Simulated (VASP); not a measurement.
# Ti (Fm-3m) in VASP: single point with PBEsol

Aim: the single point of Ti with PBEsol.

All numbers are computed with VASP 6.6.1; they aren't measurements. Logs are shortened: lines on timing, memory, paths and dates and some standing lists are left out, and cuts for length are marked.

### Step 1. The cell of the first run

The structure is cubic, space group Fm-3m (No. 225). The conventional cell has a = 4.055 Å, b = 4.055 Å, c = 4.055 Å, α = 90.00°, β = 90.00°, γ = 90.00°. Within 3.8 Å of Ti (site symmetry m-3m) lie 12 Ti at 2.87 Å.

This isn't the form of Ti at room conditions, which is hcp.

### Step 2. Single point, PBEsol

Contents of INCAR:

```
PREC     = Accurate       # precision mode
ENCUT    = 500            # plane-wave cutoff, eV
EDIFF    = 1E-6           # SCF threshold, eV
ISMEAR   = 0              # smearing method
SIGMA    = 0.1            # smearing width, eV
LREAL    = False          # projectors in reciprocal space
LASPH    = True           # aspherical terms in the spheres
NELM     = 120            # most SCF steps
ALGO     = Normal         # electronic algorithm
ISIF     = 2              # what is computed and relaxed
LWAVE    = False          # write WAVECAR
LCHARG   = True           # write CHGCAR
GGA      = PS             # functional
LELF     = True           # ELF
LVHAR    = True         
NBANDS   = 12             # bands
GGA_COMPAT= False
```

Contents of KPOINTS:

```
regular mesh
0
Gamma
  18 18 18
```

Contents of POSCAR:

```
Ti
1.0
    0.0000000000      2.0276444533      2.0276444533
    2.0276444533      0.0000000000      2.0276444533
    2.0276444533      2.0276444533      0.0000000000
Ti
1
Direct
    0.0000000000      0.0000000000      0.0000000000
```

Potentials or basis: VASP PAW PBE potentials, release 64 (Ti_sv).

Command:

```sh
$ cat potpaw_PBE.64/Ti_sv/POTCAR > POTCAR
$ mpirun -np 1 vasp_std > vasp.out
```

OUTCAR:

```text
PREC = Accurate
   ENCUT = 500
   EDIFF = 1E-6
   ISMEAR = 0
   LREAL = False
   LASPH = True
   NELM = 120
   ISIF = 2
   GGA = PS

 ion  position               nearest neighbor table
   1  0.000  0.000  0.000-

  LATTYP: Found a face centered cubic cell.
 ALAT       =     4.0552889066

  Lattice vectors:

 A1 = (   0.0000000000,   2.0276444533,   2.0276444533)
 A2 = (   2.0276444533,   0.0000000000,   2.0276444533)
 A3 = (   2.0276444533,   2.0276444533,   0.0000000000)

Analysis of symmetry for initial positions (statically):
=====================================================================
 Subroutine PRICEL returns:
 Original cell was already a primitive cell.

 Routine SETGRP: Setting up the symmetry group for a
 face centered cubic supercell.

 Subroutine GETGRP returns: Found 48 space group operations
 (whereof 48 operations were pure point group operations)
 out of a pool of 48 trial point group operations.

The static configuration has the point symmetry O_h .

Analysis of symmetry for dynamics (positions and initial velocities):
=====================================================================
 Subroutine PRICEL returns:
 Original cell was already a primitive cell.

 Routine SETGRP: Setting up the symmetry group for a
 face centered cubic supercell.

 Subroutine GETGRP returns: Found 48 space group operations
 (whereof 48 operations were pure point group operations)
 out of a pool of 48 trial point group operations.

The dynamic configuration has the point symmetry O_h .

 Subroutine INISYM returns: Found 48 space group operations
 (whereof 48 operations are pure point group operations),
 and found     1 'primitive' translations

----------------------------------------------------------------------------------------

                                     Primitive cell

  volume of cell :      16.6727

  direct lattice vectors                    reciprocal lattice vectors
     0.000000000  2.027644453  2.027644453    -0.246591556  0.246591556  0.246591556
     2.027644453  0.000000000  2.027644453     0.246591556 -0.246591556  0.246591556
     2.027644453  2.027644453  0.000000000     0.246591556  0.246591556 -0.246591556

  length of vectors
     2.867522286  2.867522286  2.867522286     0.427109103  0.427109103  0.427109103

  position of ions in fractional coordinates (direct lattice)
     0.000000000  0.000000000  0.000000000

  ion indices of the primitive-cell ions
   primitive index   ion index
                 1           1

----------------------------------------------------------------------------------------

 KPOINTS: regular mesh

Automatic generation of k-mesh.
 Grid dimensions read from file:
 generate k-points for:   18   18   18

 Generating k-lattice:

  Cartesian coordinates                     Fractional coordinates (reciprocal lattice)
    -0.013699531  0.013699531  0.013699531     0.055555556  0.000000000  0.000000000
     0.013699531 -0.013699531  0.013699531     0.000000000  0.055555556  0.000000000
     0.013699531  0.013699531 -0.013699531     0.000000000  0.000000000  0.055555556

  Length of vectors
     0.023728284  0.023728284  0.023728284

  Shift w.r.t. Gamma in fractional coordinates (k-lattice)
     0.000000000  0.000000000  0.000000000

 Subroutine IBZKPT returns following result:
 ===========================================

 Found    195 irreducible k-points:

 Following reciprocal coordinates:
            Coordinates               Weight
  0.000000  0.000000  0.000000      1.000000
  0.055556  0.000000  0.000000      8.000000
  0.111111  0.000000  0.000000      8.000000
  0.166667  0.000000  0.000000      8.000000
  0.222222  0.000000  0.000000      8.000000
  0.277778  0.000000  0.000000      8.000000
[... 16 lines left out ...]
 -0.277778  0.055556  0.000000     24.000000
 -0.222222  0.055556  0.000000     24.000000
 [... further k-points ...]
   k-points           NKPTS =    195   k-points in BZ     NKDIM =    195   number of bands    NBANDS=     12
   number of dos      NEDOS =    301   number of ions     NIONS =      1
   total plane-waves  NPLWV =  13824
   dimension x,y,z NGX =    24 NGY =   24 NGZ =   24
   dimension x,y,z NGXF=    48 NGYF=   48 NGZF=   48
   ions per type =               1
   NGX,Y,Z   is equivalent  to a cutoff of  13.91, 13.91, 13.91 a.u.
   NGXF,Y,Z  is equivalent  to a cutoff of  27.83, 27.83, 27.83 a.u.
 SYSTEM =  unknown system
   PREC   = accura    normal or accurate (medium, high low for compatibility)
   ISTART =      0    job   : 0-new  1-cont  2-samecut
   ICHARG =      2    charge: 1-file 2-atom 10-const
   ISPIN  =      1    spin polarized calculation?
   LNONCOLLINEAR =      F non collinear calculations
   LSORBIT =      F    spin-orbit coupling
   LASPH  =      T    aspherical Exc in radial PAW
   ENCUT  =  500.0 eV  36.75 Ry    6.06 a.u.   5.23  5.23  5.23*2*pi/ulx,y,z
   NELM   =    120;   NELMIN=  2; NELMDL= -5     # of ELM steps
   EDIFF  = 0.1E-05   stopping-criterion for ELM
   LREAL  =      F    real-space projection
   EDIFFG = 0.1E-04   stopping-criterion for IOM
   NSW    =      0    number of steps for IOM
   IBRION =     -1    ionic relax: 0-MD 1-quasi-New 2-CG
   NFREE  =      0    steps in history (QN), initial steepest desc. (CG)
   ISIF   =      2    stress and relaxation
   ISYM   =      2    0-nonsym 1-usesym 2-fastsym
   POTIM  = 0.5000    time-step for ionic-motion
   TEBEG  =    0.0;   TEEND  =   0.0 temperature during run
   PSTRESS=    0.0 pullay stress
   NELECT =      12.0000    total number of electrons
   NUPDOWN=      -1.0000    fix difference up-down
   EMIN   =  10.00;   EMAX   =-10.00  energy-range for DOS
   EFERMI =   0.00;   METHOD = LEGACY
   ISMEAR =     0;   SIGMA  =   0.10  broadening in eV -4-tet -1-fermi 0-gaus
   EFERMI_NEDOS =   21; number of points for ismear=-14 and -15
   IALGO  =     38    algorithm
   IMIX   =      4    mixing-type and parameters
     AMIX     =   0.40;   BMIX     =  1.00
     AMIX_MAG =   1.60;   BMIX_MAG =  1.00
  volume/ion in A,a.u.               =      16.67       112.51
  Fermi-wavevector in a.u.,A,eV,Ry     =   1.467124  2.772462 29.285893  2.152452
  Thomas-Fermi vector in A             =   2.582779
   LORBIT       =      0    0 simple, 1 ext, 2 COOP (PROOUT), +10 PAW based schemes
   GGA     = PS    functional components
   LHFCALC =     F    Hartree Fock is set to
   AEXX    =    0.0000 exact exchange contribution
   IVDW    =     0    specifies the selected vdW correction
   LEPSILON=     F    determine dielectric tensor
   LRPA    =     F    only Hartree local field effects (RPA)
 non-spin polarized calculation
 Gauss-broadening in eV      SIGMA  =   0.10
  energy-cutoff  :      500.00
  volume of cell :       16.67
 maximum number of plane-waves:       444
 NGX is ok and might be reduce to    24

 number of electron      12.0000001 magnetization

 Free energy of the ion-electron system (eV)
  ---------------------------------------------------
  ext. energy  EPLUGINS =         0.00000000
  ---------------------------------------------------
  free energy    TOTEN  =        -8.28735230 eV

  energy without entropy =       -8.27885079  energy(sigma->0) =       -8.28310155

 E-fermi :   8.5350     XC(G=0): -11.8327

 val. band max:        8.5330514977   @ k =  -0.3333   0.3333   0.1111
 cond. band min:       8.5377770173   @ k =  -0.3333   0.0556   0.0000
 fundamental gap:      0.0047255196
 Fermi energy:         8.5350354991

 k-point     1 :       0.0000    0.0000    0.0000
  band No.  band energies     occupation
      1     -47.8763      2.00000
      2     -23.7791      2.00000
      3     -23.7791      2.00000
      4     -23.7791      2.00000
      5       2.3399      2.00000
      6       9.4343      0.00000
      7       9.4343      0.00000
      8       9.4343      0.00000
      9      11.1518      0.00000
     10      11.1518      0.00000
     11      24.0281      0.00000
     12      28.6614      0.00000

 k-point     2 :       0.0556    0.0000    0.0000
  band No.  band energies     occupation
      1     -47.8720      2.00000
      2     -23.8034      2.00000
      3     -23.7821      2.00000
      4     -23.7821      2.00000
      5       2.4443      2.00000
      6       9.3683      0.00000
      7       9.4730      0.00000
      8       9.4730      0.00000
      9      11.1261      0.00000
     10      11.1261      0.00000
     11      24.1244      0.00000
     12      27.8316      0.00000

 k-point     3 :       0.1111    0.0000    0.0000
  band No.  band energies     occupation
      1     -47.8594      2.00000
      2     -23.8731      2.00000
      3     -23.7908      2.00000
      4     -23.7908      2.00000
      5       2.7495      2.00000
      6       9.1885      0.00000
      7       9.5734      0.00000
      8       9.5734      0.00000
      9      11.0684      0.00000
     10      11.0684      0.00000
     11      24.3151      0.00000
     12      26.3386      0.00000
[... 286 lines left out ...]
 k-point    23 :      -0.2778    0.0556    0.0000
  band No.  band energies     occupation
      1     -47.7796      2.00000
      2     -24.2830      2.00000
      3     -23.8687      2.00000
      4     -23.8352      2.00000
      5       4.8190      2.00000
      6       8.4702      1.64107
      7       9.5614      0.00000
      8       9.6752      0.00000
      9      11.2359      0.00000
     10      11.7568      0.00000
     11      20.7001      0.00000
     12      24.4302      0.00000

 k-point    24 :      -0.2222    0.0556    0.0000
  band No.  band energies     occupation
      1     -47.8046      2.00000
      2     -24.1540      2.00000
      3     -23.8510      2.00000
      4     -23.8177      2.00000
      5       4.1514      2.00000
      6       8.5854      0.47667
      7       9.6735      0.00000
      8       9.7784      0.00000
      9      10.9454      0.00000
     10      11.4585      0.00000
     11      22.2135      0.00000
     12      24.8101      0.00000

 [... further k-points ...]

------------------------ aborting loop because EDIFF is reached ----------------------------------------

  FORCE on cell =-STRESS in cart. coord.  units (eV):
  Direction    XX          YY          ZZ          XY          YZ          ZX
  --------------------------------------------------------------------------------------
  -------------------------------------------------------------------------------------
  Total       -0.0289185     -0.0289185     -0.0289185     -0.0000000      0.0000000      0.0000000
  in kB       -2.7789532     -2.7789532     -2.7789532     -0.0000000      0.0000000      0.0000000
  external PRESSURE =      -2.7789532 kB  Pullay stress =       0.0000000 kB

 VOLUME and BASIS-vectors are now :
 -----------------------------------------------------------------------------
  energy-cutoff  :      500.00
  volume of cell :       16.67
      direct lattice vectors                 reciprocal lattice vectors
     0.000000000  2.027644453  2.027644453    -0.246591556  0.246591556  0.246591556
     2.027644453  0.000000000  2.027644453     0.246591556 -0.246591556  0.246591556
     2.027644453  2.027644453  0.000000000     0.246591556  0.246591556 -0.246591556

 POSITION                                       TOTAL-FORCE (eV/Angst)
 -----------------------------------------------------------------------------------
      0.00000      0.00000      0.00000        -0.000000      0.000000     -0.000000
 -----------------------------------------------------------------------------------
    total drift:                               -0.000000      0.000000      0.000000

  FREE ENERGIE OF THE ION-ELECTRON SYSTEM (eV)
  ---------------------------------------------------
  free  energy   TOTEN  =        -8.2873523006 eV

  energy  without entropy=       -8.2788507897  energy(sigma->0) =       -8.28310155
```

Run time: 27 s. Hardware: 1 thread of Intel Xeon 8481C, shared host; peak memory 0.17 GiB.

Results:

| Item | Value |
| --- | --- |
| Free energy | -8.2874 eV |
| Pressure | -0.3 GPa |
| Band gap on the k mesh | zero (bands 6 and 7 overlap by 1.35 eV) |

Caveat: the PAW data sets were made with another functional, which shifts forces and pressure a little.
